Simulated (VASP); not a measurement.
# B3W (Pm-3m) in VASP: further runs

Runs on B3W. Level: PBE. Tasks: single point.

Program: VASP 6.6.1. These are calculated values, not measurements. Logs are shortened: lines on timing, memory, paths and dates and some standing lists are left out, and cuts for length are marked.

## 1. The cell of the first run

It takes space group Pm-3m (No. 221, cubic). The conventional cell has a = 3.263 Å, b = 3.263 Å, c = 3.263 Å, α = 90.00°, β = 90.00°, γ = 90.00°. Within 3.0 Å of B (site symmetry 4/mmm) lie 8 B at 2.31 Å and 4 W at 2.31 Å. W (site symmetry m-3m) has 12 B at 2.31 Å within 3.0 Å.

## 2. Single point, PBE

Contents of INCAR:

```
  ALGO = Normal
  EDIFF = 1E-6
  ENCUT = 500
  GGA = PE
  GGA_COMPAT = F
  ISIF = 2
  ISMEAR = 0
  LASPH = T
  LCHARG = T
  LELF = T
  LREAL = F
  LVHAR = T
  LWAVE = F
  NBANDS = 20
  NELM = 120
  PREC = Accurate
  SIGMA = 0.1
```

Contents of KPOINTS:

```
k-points
0
Gamma
  14 14 14
```

Contents of POSCAR:

```
B3W
1.0
    3.2626607841      0.0000000000      0.0000000000
    0.0000000000      3.2626607841      0.0000000000
    0.0000000000      0.0000000000      3.2626607841
B W
3 1
Direct
    0.0000000000      0.5000000000      0.5000000000
    0.5000000000      0.0000000000      0.5000000000
    0.5000000000      0.5000000000      0.0000000000
    0.0000000000      0.0000000000      0.0000000000
```

Potentials or basis: VASP PAW PBE potentials, release 64 (B, W_sv).

Started as:

```sh
$ cat potpaw_PBE.64/B/POTCAR potpaw_PBE.64/W_sv/POTCAR > POTCAR
$ mpirun -np 1 vasp_std > vasp.out
```

OUTCAR:

```text
EDIFF = 1E-6
   ENCUT = 500
   GGA = PE
   ISIF = 2
   ISMEAR = 0
   LASPH = T
   LREAL = F
   NELM = 120
   PREC = Accurate

 ion  position               nearest neighbor table
   1  0.000  0.500  0.500-   4 2.31   4 2.31   4 2.31   4 2.31
   2  0.500  0.000  0.500-   4 2.31   4 2.31   4 2.31   4 2.31
   3  0.500  0.500  0.000-   4 2.31   4 2.31   4 2.31   4 2.31
   4  0.000  0.000  0.000-   1 2.31   2 2.31   3 2.31   1 2.31   2 2.31   1 2.31   3 2.31   1 2.31
                             2 2.31   3 2.31   2 2.31   3 2.31

  LATTYP: Found a simple cubic cell.
 ALAT       =     3.2626607841

  Lattice vectors:

 A1 = (   3.2626607841,   0.0000000000,   0.0000000000)
 A2 = (   0.0000000000,   3.2626607841,   0.0000000000)
 A3 = (   0.0000000000,   0.0000000000,   3.2626607841)

Analysis of symmetry for initial positions (statically):
=====================================================================
 Subroutine PRICEL returns:
 Original cell was already a primitive cell.

 Routine SETGRP: Setting up the symmetry group for a
 simple cubic supercell.

 Subroutine GETGRP returns: Found 48 space group operations
 (whereof 48 operations were pure point group operations)
 out of a pool of 48 trial point group operations.

The static configuration has the point symmetry O_h .

Analysis of symmetry for dynamics (positions and initial velocities):
=====================================================================
 Subroutine PRICEL returns:
 Original cell was already a primitive cell.

 Routine SETGRP: Setting up the symmetry group for a
 simple cubic supercell.

 Subroutine GETGRP returns: Found 48 space group operations
 (whereof 48 operations were pure point group operations)
 out of a pool of 48 trial point group operations.

The dynamic configuration has the point symmetry O_h .

 Subroutine INISYM returns: Found 48 space group operations
 (whereof 48 operations are pure point group operations),
 and found     1 'primitive' translations

----------------------------------------------------------------------------------------

                                     Primitive cell

  volume of cell :      34.7309

  direct lattice vectors                    reciprocal lattice vectors
     3.262660784  0.000000000  0.000000000     0.306498305  0.000000000  0.000000000
     0.000000000  3.262660784  0.000000000     0.000000000  0.306498305  0.000000000
     0.000000000  0.000000000  3.262660784     0.000000000  0.000000000  0.306498305

  length of vectors
     3.262660784  3.262660784  3.262660784     0.306498305  0.306498305  0.306498305

  position of ions in fractional coordinates (direct lattice)
     0.000000000  0.500000000  0.500000000
     0.500000000  0.000000000  0.500000000
     0.500000000  0.500000000  0.000000000
     0.000000000  0.000000000  0.000000000

  ion indices of the primitive-cell ions
   primitive index   ion index
                 1           1
                 2           2
                 3           3
                 4           4

----------------------------------------------------------------------------------------

 KPOINTS: k-points

Automatic generation of k-mesh.
 Grid dimensions read from file:
 generate k-points for:   14   14   14

 Generating k-lattice:

  Cartesian coordinates                     Fractional coordinates (reciprocal lattice)
     0.021892736  0.000000000  0.000000000     0.071428571  0.000000000  0.000000000
     0.000000000  0.021892736  0.000000000     0.000000000  0.071428571  0.000000000
     0.000000000  0.000000000  0.021892736     0.000000000  0.000000000  0.071428571

  Length of vectors
     0.021892736  0.021892736  0.021892736

  Shift w.r.t. Gamma in fractional coordinates (k-lattice)
     0.000000000  0.000000000  0.000000000

 Subroutine IBZKPT returns following result:
 ===========================================

 Found    120 irreducible k-points:

 Following reciprocal coordinates:
            Coordinates               Weight
  0.000000  0.000000  0.000000      1.000000
  0.071429  0.000000  0.000000      6.000000
  0.142857  0.000000  0.000000      6.000000
  0.214286  0.000000  0.000000      6.000000
  0.285714  0.000000  0.000000      6.000000
  0.357143  0.000000  0.000000      6.000000
[... 16 lines left out ...]
  0.285714  0.214286  0.000000     24.000000
  0.357143  0.214286  0.000000     24.000000
 [... further k-points ...]
   k-points           NKPTS =    120   k-points in BZ     NKDIM =    120   number of bands    NBANDS=     20
   number of dos      NEDOS =    301   number of ions     NIONS =      4
   total plane-waves  NPLWV =  13824
   dimension x,y,z NGX =    24 NGY =   24 NGZ =   24
   dimension x,y,z NGXF=    48 NGYF=   48 NGZF=   48
   ions per type =               3   1
   NGX,Y,Z   is equivalent  to a cutoff of  12.23, 12.23, 12.23 a.u.
   NGXF,Y,Z  is equivalent  to a cutoff of  24.46, 24.46, 24.46 a.u.
 SYSTEM =  unknown system
   PREC   = accura    normal or accurate (medium, high low for compatibility)
   ISTART =      0    job   : 0-new  1-cont  2-samecut
   ICHARG =      2    charge: 1-file 2-atom 10-const
   ISPIN  =      1    spin polarized calculation?
   LNONCOLLINEAR =      F non collinear calculations
   LSORBIT =      F    spin-orbit coupling
   LASPH  =      T    aspherical Exc in radial PAW
   ENCUT  =  500.0 eV  36.75 Ry    6.06 a.u.   5.95  5.95  5.95*2*pi/ulx,y,z
   NELM   =    120;   NELMIN=  2; NELMDL= -5     # of ELM steps
   EDIFF  = 0.1E-05   stopping-criterion for ELM
   LREAL  =      F    real-space projection
   EDIFFG = 0.1E-04   stopping-criterion for IOM
   NSW    =      0    number of steps for IOM
   IBRION =     -1    ionic relax: 0-MD 1-quasi-New 2-CG
   NFREE  =      0    steps in history (QN), initial steepest desc. (CG)
   ISIF   =      2    stress and relaxation
   ISYM   =      2    0-nonsym 1-usesym 2-fastsym
   POTIM  = 0.5000    time-step for ionic-motion
   TEBEG  =    0.0;   TEEND  =   0.0 temperature during run
   PSTRESS=    0.0 pullay stress
   NELECT =      23.0000    total number of electrons
   NUPDOWN=      -1.0000    fix difference up-down
   EMIN   =  10.00;   EMAX   =-10.00  energy-range for DOS
   EFERMI =   0.00;   METHOD = LEGACY
   ISMEAR =     0;   SIGMA  =   0.10  broadening in eV -4-tet -1-fermi 0-gaus
   EFERMI_NEDOS =   21; number of points for ismear=-14 and -15
   IALGO  =     38    algorithm
   IMIX   =      4    mixing-type and parameters
     AMIX     =   0.40;   BMIX     =  1.00
     AMIX_MAG =   1.60;   BMIX_MAG =  1.00
  volume/ion in A,a.u.               =       8.68        58.59
  Fermi-wavevector in a.u.,A,eV,Ry     =   1.426961  2.696566 27.704434  2.036218
  Thomas-Fermi vector in A             =   2.547182
   LORBIT       =      0    0 simple, 1 ext, 2 COOP (PROOUT), +10 PAW based schemes
   GGA     = PE    functional components
   LHFCALC =     F    Hartree Fock is set to
   AEXX    =    0.0000 exact exchange contribution
   IVDW    =     0    specifies the selected vdW correction
   LEPSILON=     F    determine dielectric tensor
   LRPA    =     F    only Hartree local field effects (RPA)
 non-spin polarized calculation
 Gauss-broadening in eV      SIGMA  =   0.10
  energy-cutoff  :      500.00
  volume of cell :       34.73
 maximum number of plane-waves:       912
 NGX is ok and might be reduce to    24

 number of electron      23.0000002 magnetization

 Free energy of the ion-electron system (eV)
  ---------------------------------------------------
  ext. energy  EPLUGINS =         0.00000000
  ---------------------------------------------------
  free energy    TOTEN  =       -29.78030248 eV

  energy without entropy =      -29.77362528  energy(sigma->0) =      -29.77696388

 E-fermi :  10.8247     XC(G=0): -13.1321

 val. band max:       10.8237076665   @ k =   0.0714   0.0714   0.0714
 cond. band min:      10.8382196214   @ k =   0.5000   0.0714   0.0714
 fundamental gap:      0.0145119549
 Fermi energy:        10.8246528386

 k-point     1 :       0.0000    0.0000    0.0000
  band No.  band energies     occupation
      1     -64.0152      2.00000
      2     -28.2997      2.00000
      3     -28.2997      2.00000
      4     -28.2997      2.00000
      5      -4.5326      2.00000
      6       3.9823      2.00000
[... 12 lines left out ...]
     19      16.6069      0.00000
     20      18.6963      0.00000

 k-point     2 :       0.0714    0.0000    0.0000
  band No.  band energies     occupation
      1     -64.0148      2.00000
      2     -28.3100      2.00000
      3     -28.2985      2.00000
      4     -28.2985      2.00000
      5      -4.4545      2.00000
      6       3.7865      2.00000
[... 12 lines left out ...]
     19      16.9051      0.00000
     20      18.5216      0.00000

 k-point     3 :       0.1429    0.0000    0.0000
  band No.  band energies     occupation
      1     -64.0140      2.00000
      2     -28.3389      2.00000
      3     -28.2953      2.00000
      4     -28.2953      2.00000
      5      -4.2234      2.00000
      6       3.2423      2.00000
[... 12 lines left out ...]
     19      17.5859      0.00000
     20      18.0909      0.00000

 k-point     4 :       0.2143    0.0000    0.0000
  band No.  band energies     occupation
      1     -64.0127      2.00000
      2     -28.3804      2.00000
      3     -28.2906      2.00000
      4     -28.2906      2.00000
      5      -3.8486      2.00000
      6       2.4617      2.00000
[... 12 lines left out ...]
     19      17.7067      0.00000
     20      17.7067      0.00000

 k-point     5 :       0.2857    0.0000    0.0000
  band No.  band energies     occupation
      1     -64.0113      2.00000
      2     -28.4260      2.00000
      3     -28.2854      2.00000
      4     -28.2854      2.00000
      5      -3.3436      2.00000
      6       1.5619      2.00000
[... 12 lines left out ...]
     19      18.0352      0.00000
     20      18.0352      0.00000
[... 353 lines left out ...]
      6      -0.9446      2.00000
[... 12 lines left out ...]
     19      19.6028      0.00000
     20      19.8360      0.00000

 k-point    22 :       0.2143    0.2143    0.0000
  band No.  band energies     occupation
      1     -64.0102      2.00000
      2     -28.3719      2.00000
      3     -28.3704      2.00000
      4     -28.2816      2.00000
      5      -3.1972      2.00000
      6       2.5454      2.00000
[... 12 lines left out ...]
     19      17.8370      0.00000
     20      18.6256      0.00000

 k-point    23 :       0.2857    0.2143    0.0000
  band No.  band energies     occupation
      1     -64.0088      2.00000
      2     -28.4167      2.00000
      3     -28.3658      2.00000
      4     -28.2765      2.00000
      5      -2.7219      2.00000
      6       1.7787      2.00000
[... 12 lines left out ...]
     19      17.6301      0.00000
     20      18.7548      0.00000

 k-point    24 :       0.3571    0.2143    0.0000
  band No.  band energies     occupation
      1     -64.0075      2.00000
      2     -28.4574      2.00000
      3     -28.3611      2.00000
      4     -28.2719      2.00000
      5      -2.1447      2.00000
      6       0.9158      2.00000
[... 12 lines left out ...]
     19      18.6429      0.00000
     20      18.8565      0.00000

 [... further k-points ...]
[... 5 lines left out ...]
  --------------------------------------------------------------------------------------
  -------------------------------------------------------------------------------------
  Total        0.0638608      0.0638608      0.0638608      0.0000000     -0.0000000     -0.0000000
  in kB        2.9459752      2.9459752      2.9459752      0.0000000     -0.0000000     -0.0000000
  external PRESSURE =       2.9459752 kB  Pullay stress =       0.0000000 kB

 VOLUME and BASIS-vectors are now :
 -----------------------------------------------------------------------------
  energy-cutoff  :      500.00
  volume of cell :       34.73
      direct lattice vectors                 reciprocal lattice vectors
     3.262660784  0.000000000  0.000000000     0.306498305  0.000000000  0.000000000
     0.000000000  3.262660784  0.000000000     0.000000000  0.306498305  0.000000000
     0.000000000  0.000000000  3.262660784     0.000000000  0.000000000  0.306498305

 POSITION                                       TOTAL-FORCE (eV/Angst)
 -----------------------------------------------------------------------------------
      0.00000      1.63133      1.63133         0.000000      0.000000      0.000000
      1.63133      0.00000      1.63133         0.000000      0.000000      0.000000
      1.63133      1.63133      0.00000         0.000000      0.000000      0.000000
      0.00000      0.00000      0.00000         0.000000      0.000000      0.000000
 -----------------------------------------------------------------------------------
    total drift:                                0.000000      0.000000      0.000000

  FREE ENERGIE OF THE ION-ELECTRON SYSTEM (eV)
  ---------------------------------------------------
  free  energy   TOTEN  =       -29.7803024780 eV

  energy  without entropy=      -29.7736252835  energy(sigma->0) =      -29.77696388
```

It took 42 s on 1 thread of Intel Xeon 8481C, shared host; peak memory 0.19 GiB.

What came out:

| Quantity | Value |
| --- | --- |
| Free energy | -29.7803 eV |
| Pressure | 0.3 GPa |
| Band gap on the k mesh | zero (an odd number of electrons rules out a gap without spin polarisation) |

Levels at points of the mesh, in eV from the Fermi level:
```
           k point  band 8  band 9  band 10  band 11  band 12  band 13  band 14  band 15
(0.00, 0.00, 0.00)   -4.39   -4.39    -4.39    -0.64    -0.64    -0.64     2.49     2.49
(0.50, 0.00, 0.00)   -6.06   -6.06    -0.66    -0.30    -0.21    -0.21     0.14     2.20
(0.50, 0.50, 0.00)   -8.36   -4.77    -4.77    -0.03     0.28     0.56     1.34     2.69
(0.50, 0.50, 0.50)   -7.79   -5.43    -5.43    -5.43     1.43     1.43     3.21     6.00
```

Caveat: spin-orbit coupling is left out, which moves the levels of the heavy elements; an odd number of electrons without spin polarisation forces a metal; a magnetic or distorted state may lie lower.

## 3. Single point, PBE

Contents of INCAR:

```
  PREC = Accurate
  ENCUT = 500
  EDIFF = 1E-6
  ISMEAR = 0
  SIGMA = 0.1
  LREAL = False
  LASPH = True
  NELM = 120
  ALGO = Normal
  ISIF = 2
  LWAVE = False
  LCHARG = False
  GGA = PE
  NBANDS = 33
  GGA_COMPAT = False
```

Contents of KPOINTS:

```
regular mesh
0
Gamma
  8 8 4
```

Contents of POSCAR:

```
B3W
1.0
   -3.2626604172      0.0000000000      0.0000000000
    0.0000000000      0.0000000000     -3.2626604172
    0.0000000000     -6.5253208343      0.0000000000
B W
6 2
Direct
    1.0000000000      0.5000000000      0.7500000000
    1.0000000000      0.5000000000      0.2500000000
    0.5000000000      0.5000000000      1.0000000000
    0.5000000000      0.5000000000      0.5000000000
    0.5000000000      1.0000000000      0.7500000000
    0.5000000000      1.0000000000      0.2500000000
    1.0000000000      1.0000000000      1.0000000000
    1.0000000000      1.0000000000      0.5000000000
```

Potentials or basis: VASP PAW PBE potentials, release 64 (B, W_sv).

Started as:

```sh
$ cat potpaw_PBE.64/B/POTCAR potpaw_PBE.64/W_sv/POTCAR > POTCAR
$ mpirun -np 1 vasp_std > vasp.out
```

OUTCAR:

```text
PREC = Accurate
   ENCUT = 500
   EDIFF = 1E-6
   ISMEAR = 0
   LREAL = False
   LASPH = True
   NELM = 120
   ISIF = 2
   GGA = PE

 ion  position               nearest neighbor table
   1  0.000  0.500  0.750-   7 2.31   8 2.31   7 2.31   8 2.31
   2  0.000  0.500  0.250-   7 2.31   8 2.31   7 2.31   8 2.31
   3  0.500  0.500  0.000-   7 2.31   7 2.31   7 2.31   7 2.31
   4  0.500  0.500  0.500-   8 2.31   8 2.31   8 2.31   8 2.31
[... 1094 lines left out ...]
  -------------------------------------------------------------------------------------
  Total        0.2459016      0.2458371      0.2459016      0.0000000      0.0000000      0.0000000
  in kB        5.6718696      5.6703826      5.6718696      0.0000000      0.0000000      0.0000000
  external PRESSURE =       5.6713739 kB  Pullay stress =       0.0000000 kB

 VOLUME and BASIS-vectors are now :
 -----------------------------------------------------------------------------
  energy-cutoff  :      500.00
  volume of cell :       69.46
      direct lattice vectors                 reciprocal lattice vectors
    -3.262660417  0.000000000  0.000000000    -0.306498339  0.000000000  0.000000000
     0.000000000  0.000000000 -3.262660417     0.000000000  0.000000000 -0.306498339
     0.000000000 -6.525320834  0.000000000     0.000000000 -0.153249170  0.000000000

 POSITION                                       TOTAL-FORCE (eV/Angst)
 -----------------------------------------------------------------------------------
      0.00000     -4.89399     -1.63133        -0.000000      0.000000      0.000000
      0.00000     -1.63133     -1.63133        -0.000000      0.000000      0.000000
     -1.63133      0.00000     -1.63133         0.000000      0.000000     -0.000000
     -1.63133     -3.26266     -1.63133         0.000000      0.000000     -0.000000
     -1.63133     -4.89399      0.00000        -0.000000      0.000000      0.000000
     -1.63133     -1.63133      0.00000        -0.000000      0.000000      0.000000
      0.00000      0.00000      0.00000        -0.000000     -0.000000      0.000000
      0.00000     -3.26266      0.00000        -0.000000     -0.000000      0.000000
 -----------------------------------------------------------------------------------
    total drift:                               -0.000000     -0.000000     -0.000000

  FREE ENERGIE OF THE ION-ELECTRON SYSTEM (eV)
  ---------------------------------------------------
  free  energy   TOTEN  =       -59.5516008285 eV

  energy  without entropy=      -59.5350182977  energy(sigma->0) =      -59.54330956
```

OSZICAR:

```text
N       E                     dE             d eps       ncg     rms          rms(c)
DAV:   1     0.379870780369E+03    0.37987E+03   -0.22660E+04  2994   0.144E+03
DAV:   2    -0.405559364902E+02   -0.42043E+03   -0.40161E+03  3207   0.417E+02
DAV:   3    -0.632173461101E+02   -0.22661E+02   -0.21400E+02  3946   0.872E+01
DAV:   4    -0.636581834190E+02   -0.44084E+00   -0.43611E+00  3675   0.108E+01
DAV:   5    -0.636666681658E+02   -0.84847E-02   -0.84735E-02  3802   0.141E+00    0.492E+01
DAV:   6    -0.598154434914E+02    0.38512E+01   -0.19423E+01  3883   0.247E+01    0.138E+01
DAV:   7    -0.596542502426E+02    0.16119E+00   -0.24669E+00  3773   0.824E+00    0.102E+01
DAV:   8    -0.595510250283E+02    0.10323E+00   -0.26154E-01  3790   0.320E+00    0.400E-01
DAV:   9    -0.595516602351E+02   -0.63521E-03   -0.89780E-03  3515   0.572E-01    0.242E-01
DAV:  10    -0.595516280500E+02    0.32185E-04   -0.83496E-04  3817   0.227E-01    0.931E-02
DAV:  11    -0.595516027134E+02    0.25337E-04   -0.11542E-04  3736   0.748E-02    0.177E-02
DAV:  12    -0.595516009316E+02    0.17818E-05   -0.33139E-06  3094   0.120E-02    0.335E-03
DAV:  13    -0.595516008285E+02    0.10313E-06   -0.11633E-07  1974   0.291E-03
   1 F= -.59551601E+02 E0= -.59543310E+02  d E =-.165825E-01
```

stdout:

```text
POSCAR found type information on POSCAR B W
 POSCAR found :  2 types and       8 ions
 scaLAPACK will be used
 LDA part: xc-table for (Slater+PW92), standard interpolation
 POSCAR, INCAR and KPOINTS ok, starting setup
 FFT: planning ... GRIDC
 FFT: planning ... GRID_SOFT
 FFT: planning ... GRID
 WAVECAR not read
 entering main loop
```

Run time: 36 s. Hardware: 1 thread of Intel Xeon 8481C, shared host; peak memory 0.22 GiB.

What came out:

| Item | Value |
| --- | --- |
| Free energy | -59.5516 eV |
| Pressure | 0.6 GPa |
| Band gap on the k mesh | zero (bands 23 and 24 overlap by 2.42 eV) |

Caveat: spin-orbit coupling is left out, which moves the levels of the heavy elements.

The gap in the log of VASP goes by the Fermi energy; the results here count the filled bands.